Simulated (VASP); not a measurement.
# HoHgF4 (F-43m) in VASP: notebook, part 2 of 2

VASP 6.6.1. The steps go on from the part before.

## Step 4: Relaxation of cell and atoms, PBE

This run uses another cell than the first one, of 15.93 Å³/atom.

INCAR reads:

```
SYSTEM = HoHgF4
PREC = Accurate
ENCUT = 600
EDIFF = 1E-7
ISMEAR = 0
SIGMA = 0.1
LREAL = .False.
LASPH = .True.
NELM = 200
ALGO = Normal
ISIF = 3
LWAVE = .False.
LCHARG = .False.
GGA = PE
IBRION = 2
NSW = 90
EDIFFG = -0.04
GGA_COMPAT = .False.
NELMIN = 4
LMAXMIX = 6
```

KPOINTS reads:

```
regular mesh
0
Gamma
  4 4 4
  0 0 0
```

POSCAR reads:

```
HoHgF4
1.0
    0.0000000000      3.6287148600      3.6287148600
    3.6287148600      0.0000000000      3.6287148600
    3.6287148600      3.6287148600      0.0000000000
Ho Hg F
1 1 4
Direct
    0.2500000000      0.2500000000      0.2500000000
    0.5000000000      0.5000000000      0.5000000000
    0.8751941800      0.8751941800      0.3744174500
    0.3744174500      0.8751941800      0.8751941800
    0.8751941800      0.3744174500      0.8751941800
    0.8751941800      0.8751941800      0.8751941800
```

Started as:

```console
cat potpaw_PBE.64/Ho_3/POTCAR potpaw_PBE.64/Hg/POTCAR potpaw_PBE.64/F/POTCAR > POTCAR
mpirun -np 1 vasp_std > vasp.out
```

Run time: 93 s. Hardware: 1 thread of Intel Xeon Platinum 8488C (Sapphire Rapids), shared host; peak memory 0.28 GiB.

The run converged. Its results:

```
Free energy                           : -21.6823 eV
Relaxed volume                        : 13.33 Å³/atom
Relaxed cell                          : a = 4.836 Å, b = 4.836 Å, c = 4.836 Å, α = 60.00°, β = 60.00°, γ = 60.00°
Space group after relaxing (to 0.1 Å) : F-43m (No. 216)
Energy gained by relaxing             : 98.6 meV/atom
Ionic steps                           : 3
Pressure after relaxing               : -0.2 GPa
Largest force after relaxing          : 0.033 eV/Å
Band gap on the k mesh                : zero (an odd number of electrons rules out a gap without spin polarisation)
```

Forces in eV/Å, atoms in the order of the input:
```
Ho   0.000  0.000  0.000
Hg   0.000  0.000  0.000
F    0.019  0.019 -0.019
F   -0.019  0.019  0.019
F    0.019 -0.019  0.019
F   -0.019 -0.019 -0.019
```

The path:
| step | energy change (eV) | largest force (eV/Å) | pressure (GPa) | volume (Å³) |
| --- | --- | --- | --- | --- |
| 1 | 0.0000 | 0.1964 | -10.00 | 95.56 |
| 2 | -0.5697 | 0.0177 | -2.61 | 82.46 |
| 3 | -0.5919 | 0.0334 | -0.17 | 79.95 |

Final structure:
```
CELL_PARAMETERS angstrom
0.00000 3.41929 3.41929
3.41929 0.00000 3.41929
3.41929 3.41929 0.00000
ATOMIC_POSITIONS crystal
Ho 0.25000 0.25000 0.25000
Hg 0.50000 0.50000 0.50000
F 0.87611 0.87611 0.37167
F 0.37167 0.87611 0.87611
F 0.87611 0.37167 0.87611
F 0.87611 0.87611 0.87611
```

Levels at points of the mesh, in eV from the Fermi level:
```csv
k point,band 21,band 22,band 23,band 24,band 25,band 26,band 27,band 28
"(0.00, 0.00, 0.00)",-0.90,-0.90,0.05,0.05,0.05,3.59,3.59,3.59
"(0.50, 0.00, 0.00)",-1.59,-0.89,-0.35,-0.03,-0.03,3.92,3.92,4.17
"(0.50, 0.50, 0.00)",-1.82,-1.68,-0.15,-0.15,0.28,3.32,3.91,3.91
```

Caveat: the k points lie up to 0.40 Å⁻¹ apart in the final cell, too coarse for converged energies and pressures of a metal; the volume moved by over 15 % at a fixed basis, so the end points are rough; spin-orbit coupling is left out, which moves the levels of the heavy elements; the 4f electrons are frozen in the core, so they carry no moment and show no levels; an odd number of electrons without spin polarisation forces a metal; a magnetic or distorted state may lie lower; the run has no spin polarisation. With open d or f shells a metallic result of PBE can be an artefact of self-interaction; +U or a hybrid may open a gap.

## Step 5: Single point, PBE

INCAR reads:

```
ALGO = Normal ; EDIFF = 1E-6
ENCUT = 600 ; GGA = PE
GGA_COMPAT = False ; ISIF = 2
ISMEAR = 0 ; LASPH = True
LCHARG = True ; LELF = True
LMAXMIX = 6 ; LREAL = False
LVHAR = True ; LWAVE = False
NBANDS = 34 ; NELM = 200
PREC = Accurate ; SIGMA = 0.1
```

KPOINTS reads:

```
k-points
0
Gamma
  10 10 10
```

POSCAR reads:

```
HoHgF4
1.0
    0.0000000000      3.4230224668      3.4230224668
    3.4230224668      0.0000000000      3.4230224668
    3.4230224668      3.4230224668      0.0000000000
Ho Hg F
1 1 4
Direct
    0.7500000000      0.7500000000      0.7500000000
    0.5000000000      0.5000000000      0.5000000000
    0.1241734276      0.1241734276      0.1241734276
    0.1241734276      0.1241734276      0.6274797172
    0.6274797172      0.1241734276      0.1241734276
    0.1241734276      0.6274797172      0.1241734276
```

Potentials or basis: VASP PAW PBE potentials, release 64 (Ho_3, Hg, F), 4f in core.

Started as:

```console
cat potpaw_PBE.64/Ho_3/POTCAR potpaw_PBE.64/Hg/POTCAR potpaw_PBE.64/F/POTCAR > POTCAR
mpirun -np 1 vasp_std > vasp.out
```

OUTCAR:

```text
EDIFF = 1E-6
   ENCUT = 600
   GGA = PE
   ISIF = 2
   ISMEAR = 0
   LASPH = True
   LREAL = False
   NELM = 200
   PREC = Accurate

 ion  position               nearest neighbor table
   1  0.750  0.750  0.750-   4 2.84   5 2.84   6 2.84   3 2.84   5 2.84   6 2.84   3 2.84   4 2.84
                             5 2.84   3 2.84   4 2.84   6 2.84   2 2.96   2 2.96   2 2.96   2 2.96
   2  0.500  0.500  0.500-   4 2.84   5 2.84   6 2.84   3 2.84   3 2.84   3 2.84   6 2.84   5 2.84
                             6 2.84   4 2.84   4 2.84   5 2.84   1 2.96   1 2.96   1 2.96   1 2.96
   3  0.124  0.124  0.124-   1 2.84   1 2.84   1 2.84   2 2.84   2 2.84   2 2.84
   4  0.124  0.124  0.627-   1 2.84   1 2.84   1 2.84   2 2.84   2 2.84   2 2.84
   5  0.627  0.124  0.124-   1 2.84   1 2.84   1 2.84   2 2.84   2 2.84   2 2.84
   6  0.124  0.627  0.124-   1 2.84   1 2.84   1 2.84   2 2.84   2 2.84   2 2.84

  LATTYP: Found a face centered cubic cell.
 ALAT       =     6.8460449336

  Lattice vectors:

 A1 = (   0.0000000000,   3.4230224668,   3.4230224668)
 A2 = (   3.4230224668,   0.0000000000,   3.4230224668)
 A3 = (   3.4230224668,   3.4230224668,   0.0000000000)

Analysis of symmetry for initial positions (statically):
=====================================================================
 Subroutine PRICEL returns:
 Original cell was already a primitive cell.

 Routine SETGRP: Setting up the symmetry group for a
 face centered cubic supercell.

 Subroutine GETGRP returns: Found 24 space group operations
 (whereof 24 operations were pure point group operations)
 out of a pool of 48 trial point group operations.

The static configuration has the point symmetry T_d .

Analysis of symmetry for dynamics (positions and initial velocities):
=====================================================================
 Subroutine PRICEL returns:
 Original cell was already a primitive cell.

 Routine SETGRP: Setting up the symmetry group for a
 face centered cubic supercell.

 Subroutine GETGRP returns: Found 24 space group operations
[... 135 lines left out ...]
   LORBIT       =      0    0 simple, 1 ext, 2 COOP (PROOUT), +10 PAW based schemes
   GGA     = PE    functional components
   LHFCALC =     F    Hartree Fock is set to
   AEXX    =    0.0000 exact exchange contribution
   IVDW    =     0    specifies the selected vdW correction
   LEPSILON=     F    determine dielectric tensor
   LRPA    =     F    only Hartree local field effects (RPA)
 non-spin polarized calculation
 Gauss-broadening in eV      SIGMA  =   0.10
  energy-cutoff  :      600.00
  volume of cell :       80.22
 maximum number of plane-waves:      2701
   NGX = 19   NGY = 19   NGZ = 19

 number of electron      48.9999991 magnetization

 Free energy of the ion-electron system (eV)
  ---------------------------------------------------
  ext. energy  EPLUGINS =         0.00000000
  ---------------------------------------------------
  free energy    TOTEN  =       -21.63418395 eV

  energy without entropy =      -21.57286790  energy(sigma->0) =      -21.60352592

 E-fermi :   1.2207     XC(G=0): -10.9692

 val. band max:        1.2198394777   @ k =   0.2000   0.1000   0.0000
 cond. band min:       1.2215047934   @ k =   0.5000   0.3000   0.0000
 fundamental gap:      0.0016653157
 Fermi energy:         1.2207124413

 k-point     1 :       0.0000    0.0000    0.0000
  band No.  band energies     occupation
      1     -22.9379      2.00000
      2     -22.9379      2.00000
      3     -22.9379      2.00000
      4     -20.2745      2.00000
      5     -18.9584      2.00000
      6     -18.9584      2.00000
[... 877 lines left out ...]
     33      10.0349      0.00000
     34      14.0420      0.00000

 [... further k-points ...]

------------------------ aborting loop because EDIFF is reached ----------------------------------------

  FORCE on cell =-STRESS in cart. coord.  units (eV):
  Direction    XX          YY          ZZ          XY          YZ          ZX
  --------------------------------------------------------------------------------------
  -------------------------------------------------------------------------------------
  Total       -0.2102647     -0.2102647     -0.2102647     -0.0000000     -0.0000000     -0.0000000
  in kB       -4.1996939     -4.1996939     -4.1996939     -0.0000000     -0.0000000     -0.0000000
  external PRESSURE =      -4.1996939 kB  Pullay stress =       0.0000000 kB

 VOLUME and BASIS-vectors are now :
 -----------------------------------------------------------------------------
  energy-cutoff  :      600.00
  volume of cell :       80.22
      direct lattice vectors                 reciprocal lattice vectors
     0.000000000  3.423022467  3.423022467    -0.146069739  0.146069739  0.146069739
     3.423022467  0.000000000  3.423022467     0.146069739 -0.146069739  0.146069739
     3.423022467  3.423022467  0.000000000     0.146069739  0.146069739 -0.146069739

 POSITION                                       TOTAL-FORCE (eV/Angst)
 -----------------------------------------------------------------------------------
      5.13453      5.13453      5.13453         0.000000     -0.000000      0.000000
      3.42302      3.42302      3.42302         0.000000     -0.000000      0.000000
      0.85010      0.85010      0.85010        -0.007628     -0.007628     -0.007628
      2.57293      2.57293      0.85010         0.007628      0.007628     -0.007628
      0.85010      2.57293      2.57293        -0.007628      0.007628      0.007628
      2.57293      0.85010      2.57293         0.007628     -0.007628      0.007628
 -----------------------------------------------------------------------------------
    total drift:                                0.000000      0.000000      0.000000

  FREE ENERGIE OF THE ION-ELECTRON SYSTEM (eV)
  ---------------------------------------------------
  free  energy   TOTEN  =       -21.6341839454 eV

  energy  without entropy=      -21.5728679025  energy(sigma->0) =      -21.60352592
```

OSZICAR:

```text
N       E                     dE             d eps       ncg     rms          rms(c)
DAV:   1     0.599496088566E+03    0.59950E+03   -0.25168E+04  3396   0.164E+03
DAV:   2     0.239282025644E+02   -0.57557E+03   -0.53697E+03  4878   0.513E+02
DAV:   3    -0.270693565828E+02   -0.50998E+02   -0.48938E+02  4906   0.158E+02
DAV:   4    -0.280887031506E+02   -0.10193E+01   -0.10077E+01  4720   0.238E+01
DAV:   5    -0.281011643484E+02   -0.12461E-01   -0.12457E-01  4286   0.197E+00    0.158E+01
DAV:   6    -0.219366873682E+02    0.61645E+01   -0.14996E+01  4992   0.481E+01    0.125E+01
DAV:   7    -0.218098736361E+02    0.12681E+00   -0.23489E+00  3592   0.112E+01    0.767E+00
DAV:   8    -0.218600284227E+02   -0.50155E-01   -0.49285E-01  4720   0.811E+00    0.447E+00
DAV:   9    -0.216808910355E+02    0.17914E+00   -0.31297E-01  4280   0.456E+00    0.164E+00
DAV:  10    -0.216390242403E+02    0.41867E-01   -0.40797E-02  4242   0.158E+00    0.637E-01
DAV:  11    -0.216353778425E+02    0.36464E-02   -0.98250E-03  5152   0.875E-01    0.369E-01
DAV:  12    -0.216344616978E+02    0.91614E-03   -0.37177E-03  4054   0.560E-01    0.180E-01
DAV:  13    -0.216343794027E+02    0.82295E-04   -0.48902E-04  5014   0.251E-01    0.154E-01
DAV:  14    -0.216341795623E+02    0.19984E-03   -0.16491E-04  4636   0.126E-01    0.129E-02
DAV:  15    -0.216341845188E+02   -0.49565E-05   -0.19690E-05  3410   0.268E-02    0.115E-02
DAV:  16    -0.216341839454E+02    0.57331E-06   -0.37080E-06  3332   0.199E-02
   1 F= -.21634184E+02 E0= -.21603526E+02  d E =-.613160E-01
```

It took 2.1 min on 1 thread of Intel Xeon Platinum 8488C (Sapphire Rapids), shared host; peak memory 0.34 GiB.

What came out:

- Free energy: -21.6342 eV
- Pressure: -0.4 GPa
- Largest force: 0.013 eV/Å
- Band gap on the k mesh: zero (an odd number of electrons rules out a gap without spin polarisation)

Forces in eV/Å, atoms in the order of the input:
```
Ho   0.000  0.000  0.000
Hg   0.000  0.000  0.000
F   -0.008 -0.008 -0.008
F    0.008  0.008 -0.008
F   -0.008  0.008  0.008
F    0.008 -0.008  0.008
```

Caveat: spin-orbit coupling is left out, which moves the levels of the heavy elements; the 4f electrons are frozen in the core, so they carry no moment and show no levels; an odd number of electrons without spin polarisation forces a metal; a magnetic or distorted state may lie lower; the run has no spin polarisation.

## Step 6: Relaxation of cell and atoms, PBE

INCAR reads:

```
  PREC = Accurate
  ENCUT = 600
  EDIFF = 1E-7
  ISMEAR = 0
  SIGMA = 0.1
  LREAL = False
  LASPH = True
  NELM = 200
  ALGO = Normal
  ISIF = 3
  LWAVE = False
  LCHARG = False
  GGA = PE
  IBRION = 2
  NSW = 100
  EDIFFG = -0.01
  GGA_COMPAT = False
  NELMIN = 4
  LMAXMIX = 6
```

KPOINTS reads:

```
regular mesh
0
Gamma
  10 10 10
```

POSCAR reads:

```
HoHgF4
1.0
    0.0000000000      3.4246912033      3.4246912033
    3.4246912033      0.0000000000      3.4246912033
    3.4246912033      3.4246912033      0.0000000000
Ho Hg F
1 1 4
Direct
    0.7500000000      0.7500000000      0.7500000000
    0.5000000000      0.5000000000      0.5000000000
    0.1241194381      0.1241194381      0.1241194381
    0.1241194381      0.1241194381      0.6276416856
    0.6276416856      0.1241194381      0.1241194381
    0.1241194381      0.6276416856      0.1241194381
```

Potentials or basis: VASP PAW PBE potentials, release 64 (Ho_3, Hg, F), 4f in core.

Started as:

```console
cat potpaw_PBE.64/Ho_3/POTCAR potpaw_PBE.64/Hg/POTCAR potpaw_PBE.64/F/POTCAR > POTCAR
mpirun -np 1 vasp_std > vasp.out
```

Run time: 2.8 min. Hardware: 1 thread of Intel Xeon Platinum 8488C (Sapphire Rapids), shared host; peak memory 0.33 GiB.

It converged, with:

* Free energy: -21.6351 eV
* Relaxed volume: 13.30 Å³/atom
* Relaxed cell: a = 4.832 Å, b = 4.832 Å, c = 4.832 Å, α = 60.00°, β = 60.00°, γ = 60.00°
* Space group after relaxing (to 0.1 Å): F-43m (No. 216)
* Energy gained by relaxing: 0.2 meV/atom
* Ionic steps: 2
* Pressure after relaxing: 0.0 GPa
* Largest force after relaxing: 0.003 eV/Å
* Band gap on the k mesh: zero (an odd number of electrons rules out a gap without spin polarisation)

Forces in eV/Å, atoms in the order of the input:
```
Ho   0.000  0.000  0.000
Hg   0.000  0.000  0.000
F    0.002  0.002  0.002
F   -0.002 -0.002  0.002
F    0.002 -0.002 -0.002
F   -0.002  0.002 -0.002
```

Step by step:
| step | energy change (eV) | largest force (eV/Å) | pressure (GPa) | volume (Å³) |
| --- | --- | --- | --- | --- |
| 1 | 0.0000 | 0.0045 | -0.55 | 80.33 |
| 2 | -0.0009 | 0.0035 | -0.01 | 79.80 |

Final structure:
```
Ho Hg F
1.0
     0.00000    3.41705    3.41705
     3.41705    0.00000    3.41705
     3.41705    3.41705    0.00000
Ho Hg F
1 1 4
Direct
  0.75000 0.75000 0.75000
  0.50000 0.50000 0.50000
  0.12410 0.12410 0.12410
  0.12410 0.12410 0.62770
  0.62770 0.12410 0.12410
  0.12410 0.62770 0.12410
```

Levels at points of the mesh, in eV from the Fermi level:
| k point | band 21 | band 22 | band 23 | band 24 | band 25 | band 26 | band 27 | band 28 | band 29 |
| --- | --- | --- | --- | --- | --- | --- | --- | --- | --- |
| (0.00, 0.00, 0.00) | -0.91 | -0.91 | 0.06 | 0.06 | 0.06 | 3.56 | 3.56 | 3.56 | 5.39 |
| (0.50, 0.00, 0.00) | -1.59 | -0.90 | -0.37 | -0.02 | -0.02 | 3.90 | 3.90 | 4.15 | 4.86 |
| (0.50, 0.50, 0.00) | -1.83 | -1.68 | -0.14 | -0.14 | 0.26 | 3.29 | 3.88 | 3.88 | 5.08 |

Caveat: spin-orbit coupling is left out, which moves the levels of the heavy elements; the 4f electrons are frozen in the core, so they carry no moment and show no levels; an odd number of electrons without spin polarisation forces a metal; a magnetic or distorted state may lie lower; the run has no spin polarisation. Spin polarisation is off, so any magnetic state and its effect on volume and gap are missing.

## Step 7: The runs side by side

| task | cell | k mesh | gap on the mesh (eV) | pressure (GPa) | relaxed volume (Å³/atom) | largest force (eV/Å) |
| --- | --- | --- | --- | --- | --- | --- |
| single point | a = 4.843 Å, angles 60.0°, 6 atoms, atomic positions A | 4 × 4 × 4 | none | -0.5 | - | 0.01 |
| single point | a = 5.132 Å, angles 60.0°, 6 atoms, atomic positions B | 4 × 4 × 4 | none | -10.0 | - | 0.20 |
| relaxation of cell and atoms | relaxed from a = 5.132 Å, angles 60.0°, 6 atoms, atomic positions B | 4 × 4 × 4 | none | -0.2 | 13.33 | 0.03 |
| single point | a = 4.841 Å, angles 60.0°, 6 atoms, atomic positions C | 10 × 10 × 10 | none | -0.4 | - | 0.01 |
| relaxation of cell and atoms | relaxed from a = 4.843 Å, angles 60.0°, 6 atoms, atomic positions A | 10 × 10 × 10 | none | 0.0 | 13.30 | - |

Alike in all rows: level PBE; potentials or basis VASP PAW PBE potentials, release 64 (Ho_3, Hg, F), 4f in core; no spin polarisation; cutoff (eV) 600; smearing gaussian 0.1 eV.

Caveats: some runs use coarse meshes; spin-orbit coupling is left out, which moves the levels of the heavy elements; the 4f electrons are frozen in the core, so they carry no moment and show no levels; an odd number of electrons without spin polarisation forces a metal; a magnetic or distorted state may lie lower; the run has no spin polarisation; the volume moved by over 15 % at a fixed basis, so the end points are rough (at least some runs).

Absolute energies hang on the potentials; compare differences alone.

The gap in the log of VASP goes by the Fermi energy; the results here count the filled bands.